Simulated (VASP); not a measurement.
# Sc in VASP: single point with r2SCAN+rVV10

Aim: the single point of Sc with r2SCAN+rVV10.

Program: VASP 6.6.1. These are calculated values, not measurements. Logs are shortened: lines on timing, memory, paths and dates and some standing lists are left out, and cuts for length are marked.

### Step 1. The cell of the first run

The cell holds a slab with vacuum, 5 atoms: a = 3.172 Å, b = 3.172 Å, c = 30.362 Å, α = 90.00°, β = 90.00°, γ = 120.00°.

### Step 2. Single point, r2SCAN+rVV10

The input, POSCAR:

```
Sc
1.0
    3.1724512775      0.0000000000      0.0000000000
   -1.5862256388      2.7474233986      0.0000000000
    0.0000000000      0.0000000000     30.3619365903
Sc
5
Direct
    0.3333333333      0.6666666667      0.2305518286
    0.6666666667      0.3333333333      0.3190359718
    0.3333333333      0.6666666667      0.4074579382
    0.6666666667      0.3333333333      0.4943827696
    0.3333333333      0.6666666667      0.5842625349
```

The input, INCAR.step1:

```
SYSTEM = Sc
PREC = Accurate
ENCUT = 520
ISMEAR = 1
SIGMA = 0.1
LREAL = .FALSE.
LASPH = .TRUE.
NELM = 100
LDIPOL = .TRUE.
IDIPOL = 3
DIPOL = 0.5 0.5 0.407
NBANDS = 36
GGA = PE
ALGO = Normal
EDIFF = 1E-4
LWAVE = .TRUE.
LCHARG = .FALSE.
```

The input, INCAR.step2:

```
SYSTEM = Sc
PREC = Accurate
ENCUT = 520
EDIFF = 1E-7
ISMEAR = 1
SIGMA = 0.1
LREAL = .FALSE.
LASPH = .TRUE.
NELM = 100
ALGO = Normal
ISIF = 2
LWAVE = .FALSE.
LCHARG = .TRUE.
LDIPOL = .TRUE.
IDIPOL = 3
DIPOL = 0.5 0.5 0.407
METAGGA = R2SCAN
LMIXTAU = .TRUE.
LUSE_VDW = .TRUE.
IVDW_NL = 2
BPARAM = 11.95
CPARAM = 0.0093
LELF = .TRUE.
LVHAR = .TRUE.
LVACPOTAV = .TRUE.
NBANDS = 36
ISTART = 1
```

The input, KPOINTS:

```
Automatic mesh
0
G
  15 15 1
  0 0 0
```

Potentials or basis: VASP PAW PBE potentials, release 64 (Sc_sv).

On the command line:

```
> cat potpaw_PBE.64/Sc_sv/POTCAR > POTCAR
> cp INCAR.step1 INCAR
> mpirun -np 1 vasp_std > vasp.out
> cp INCAR.step2 INCAR
> mpirun -np 1 vasp_std > vasp.out
```

OUTCAR:

```text
SYSTEM = Sc
   PREC = Accurate
   ENCUT = 520
   EDIFF = 1E-7
   ISMEAR = 1
   LREAL = .FALSE.
   LASPH = .TRUE.
   NELM = 100
   ISIF = 2
   METAGGA = R2SCAN
   IVDW_NL = 2
   BPARAM = 11.95
   ISTART = 1

 ion  position               nearest neighbor table
   1  0.333  0.667  0.231-   2 3.25   2 3.25   2 3.25
   2  0.667  0.333  0.319-   3 3.25   3 3.25   3 3.25   1 3.25   1 3.25   1 3.25
   3  0.333  0.667  0.407-   4 3.21   4 3.21   4 3.21   2 3.25   2 3.25   2 3.25
   4  0.667  0.333  0.494-   3 3.21   3 3.21   3 3.21   5 3.29   5 3.29   5 3.29
   5  0.333  0.667  0.584-   4 3.29   4 3.29   4 3.29

  LATTYP: Found a hexagonal cell.
 ALAT       =     3.1724512775
 C/A-ratio  =     9.5704973645

  Lattice vectors:

 A1 = (   3.1724512775,   0.0000000000,   0.0000000000)
 A2 = (  -1.5862256388,   2.7474233986,   0.0000000000)
 A3 = (   0.0000000000,   0.0000000000,  30.3619365903)

Analysis of symmetry for initial positions (statically):
=====================================================================
 Subroutine PRICEL returns:
 Original cell was already a primitive cell.

 Routine SETGRP: Setting up the symmetry group for a
 hexagonal supercell.

 Subroutine GETGRP returns: Found  6 space group operations
 (whereof  6 operations were pure point group operations)
 out of a pool of 24 trial point group operations.

The static configuration has the point symmetry C_3v.

Analysis of symmetry for dynamics (positions and initial velocities):
=====================================================================
 Subroutine PRICEL returns:
 Original cell was already a primitive cell.

 Routine SETGRP: Setting up the symmetry group for a
 hexagonal supercell.

 Subroutine GETGRP returns: Found  6 space group operations
 (whereof  6 operations were pure point group operations)
 out of a pool of 24 trial point group operations.

The dynamic configuration has the point symmetry C_3v.

 Subroutine INISYM returns: Found  6 space group operations
 (whereof  6 operations are pure point group operations),
 and found     1 'primitive' translations

----------------------------------------------------------------------------------------

                                     Primitive cell

  volume of cell :     264.6367

  direct lattice vectors                    reciprocal lattice vectors
     3.172451277  0.000000000  0.000000000     0.315213667  0.181988695  0.000000000
[... 93 lines left out ...]
   LREAL  =      F    real-space projection
   EDIFFG = 0.1E-05   stopping-criterion for IOM
   NSW    =      0    number of steps for IOM
   IBRION =     -1    ionic relax: 0-MD 1-quasi-New 2-CG
   NFREE  =      0    steps in history (QN), initial steepest desc. (CG)
   ISIF   =      2    stress and relaxation
   ISYM   =      2    0-nonsym 1-usesym 2-fastsym
   POTIM  = 0.5000    time-step for ionic-motion
   TEBEG  =    0.0;   TEEND  =   0.0 temperature during run
   PSTRESS=    0.0 pullay stress
   NELECT =      55.0000    total number of electrons
   NUPDOWN=      -1.0000    fix difference up-down
   EMIN   =  10.00;   EMAX   =-10.00  energy-range for DOS
   EFERMI =   0.00;   METHOD = LEGACY
   ISMEAR =     1;   SIGMA  =   0.10  broadening in eV -4-tet -1-fermi 0-gaus
   EFERMI_NEDOS =   21; number of points for ismear=-14 and -15
   IALGO  =     38    algorithm
   IMIX   =      4    mixing-type and parameters
     AMIX     =   0.40;   BMIX     =  1.00
     AMIX_MAG =   1.60;   BMIX_MAG =  1.00
  volume/ion in A,a.u.               =      52.93       357.17
  Fermi-wavevector in a.u.,A,eV,Ry     =   0.969719  1.832502 12.794295  0.940354
  Thomas-Fermi vector in A             =   2.099794
   LORBIT       =      0    0 simple, 1 ext, 2 COOP (PROOUT), +10 PAW based schemes
   METAGGA = R2SCAN    functional components
   LHFCALC =     F    Hartree Fock is set to
   AEXX    =    0.0000 exact exchange contribution
   IVDW_NL    =     2    kernel type
   BPARAM     =11.9500
   IVDW    =     0    specifies the selected vdW correction
   LEPSILON=     F    determine dielectric tensor
   LRPA    =     F    only Hartree local field effects (RPA)
 non-spin polarized calculation
 Methfessel and Paxton  Order N= 1 SIGMA  =   0.10
  energy-cutoff  :      520.00
  volume of cell :      264.64
 maximum number of plane-waves:      7162
 NGX is ok and might be reduce to    24

 dipolmoment           0.000000      0.000000     -0.012503 electrons x Angstroem

 number of electron      54.9999995 magnetization

 dipolmoment           0.000000      0.000000      0.001190 electrons x Angstroem

 Free energy of the ion-electron system (eV)
  ---------------------------------------------------
  ext. energy  EPLUGINS =         0.00000000
  ---------------------------------------------------
  free energy    TOTEN  =       -53.50017372 eV

  energy without entropy =      -53.49128124  energy(sigma->0) =      -53.49720956

 E-fermi :  -0.3401     XC(G=0):  -5.4431

 val. band max:       -0.3425167144   @ k =   0.0000   0.0000   0.0000
 cond. band min:      -0.3399818192   @ k =   0.0667   0.0000   0.0000
 fundamental gap:      0.0025348952
 Fermi energy:        -0.3400545566

 k-point     1 :       0.0000    0.0000    0.0000
  band No.  band energies     occupation
      1     -52.1921      2.00000
      2     -52.1612      2.00000
      3     -51.6635      2.00000
      4     -51.6511      2.00000
      5     -51.5816      2.00000
      6     -29.9127      2.00000
[... 925 lines left out ...]
     35       0.9068     -0.00000
     36       1.0488     -0.00000

 [... further k-points ...]
[... 5 lines left out ...]
  --------------------------------------------------------------------------------------
  -------------------------------------------------------------------------------------
  Total        3.0484892      3.0484892     -0.1198313     -0.0000000      0.0000000      0.0000000
  in kB       18.4563245     18.4563245     -0.7254890     -0.0000000      0.0000000      0.0000000
  external PRESSURE =      12.0623866 kB  Pullay stress =       0.0000000 kB

 VOLUME and BASIS-vectors are now :
 -----------------------------------------------------------------------------
  energy-cutoff  :      520.00
  volume of cell :      264.64
      direct lattice vectors                 reciprocal lattice vectors
     3.172451277  0.000000000  0.000000000     0.315213667  0.181988695  0.000000000
    -1.586225639  2.747423399  0.000000000     0.000000000  0.363977391  0.000000000
     0.000000000  0.000000000 30.361936590     0.000000000  0.000000000  0.032935976

 POSITION                                       TOTAL-FORCE (eV/Angst)
 -----------------------------------------------------------------------------------
     -0.00000      1.83162      7.00000        -0.000000     -0.000000      0.018283
      1.58623      0.91581      9.68655         0.000000     -0.000000     -0.022526
     -0.00000      1.83162     12.37121         0.000000     -0.000000     -0.087405
      1.58623      0.91581     15.01042        -0.000000      0.000000      0.180067
     -0.00000      1.83162     17.73934         0.000000     -0.000000     -0.088420
 -----------------------------------------------------------------------------------
    total drift:                                0.000000     -0.000000     -0.001347

  FREE ENERGIE OF THE ION-ELECTRON SYSTEM (eV)
  ---------------------------------------------------
  free  energy   TOTEN  =       -53.5001737244 eV

  energy  without entropy=      -53.4912812374  energy(sigma->0) =      -53.49720956

 vacuum level on the upper side and lower side of the slab         3.743         3.719
```

OUTCAR.step1:

```text
SYSTEM = Sc
   PREC = Accurate
   ENCUT = 520
   ISMEAR = 1
   LREAL = .FALSE.
   LASPH = .TRUE.
   NELM = 100
   GGA = PE
[... 1175 lines left out ...]
      1.58623      0.91581     15.01042         0.000000     -0.000000      0.215308
     -0.00000      1.83162     17.73934         0.000000      0.000000     -0.149371
 -----------------------------------------------------------------------------------
    total drift:                                0.000000     -0.000000      0.008275

  FREE ENERGIE OF THE ION-ELECTRON SYSTEM (eV)
  ---------------------------------------------------
  free  energy   TOTEN  =       -29.6048065854 eV

  energy  without entropy=      -29.5938248885  energy(sigma->0) =      -29.60114602

 vacuum level on the upper side and lower side of the slab         3.603         3.560
```

OSZICAR.step1:

```text
N       E                     dE             d eps       ncg     rms          rms(c)
DAV:   1     0.121176357354E+04    0.12118E+04   -0.24106E+04  2144   0.136E+03
DAV:   2     0.358322437025E+02   -0.11759E+04   -0.11653E+04  2832   0.685E+02
DAV:   3    -0.310766907419E+02   -0.66909E+02   -0.65236E+02  3116   0.248E+02
[... 13 lines left out ...]
DAV:  17    -0.296054409549E+02    0.12662E-01   -0.11290E-01  2816   0.107E+00    0.211E-01
DAV:  18    -0.296057957254E+02   -0.35477E-03   -0.51273E-03  3048   0.407E-01    0.180E-01
DAV:  19    -0.296050492867E+02    0.74644E-03   -0.77399E-03  2424   0.383E-01    0.995E-02
DAV:  20    -0.296048394335E+02    0.20985E-03   -0.80855E-04  2288   0.149E-01    0.576E-02
DAV:  21    -0.296048065854E+02    0.32848E-04   -0.76147E-04  1976   0.146E-01
   1 F= -.29604807E+02 E0= -.29601146E+02  d E =-.109817E-01
```

Wall time 50 min (1 thread of Intel Xeon Platinum 8488C (Sapphire Rapids), shared host); peak memory 0.97 GiB.

What came out:

```yaml
Free_energy: -53.5002 eV
Largest_force: 0.180 eV/Å
Band_gap_on_the_k_mesh: zero (an odd number of electrons rules out a gap without spin polarisation)
```

Forces in eV/Å, atoms in the order of the input:
```
Sc   0.000  0.000  0.018
Sc   0.000  0.000 -0.023
Sc   0.000  0.000 -0.087
Sc   0.000  0.000  0.180
Sc   0.000  0.000 -0.088
```

Caveat: the PAW data sets were made with another functional, which shifts forces and pressure a little.
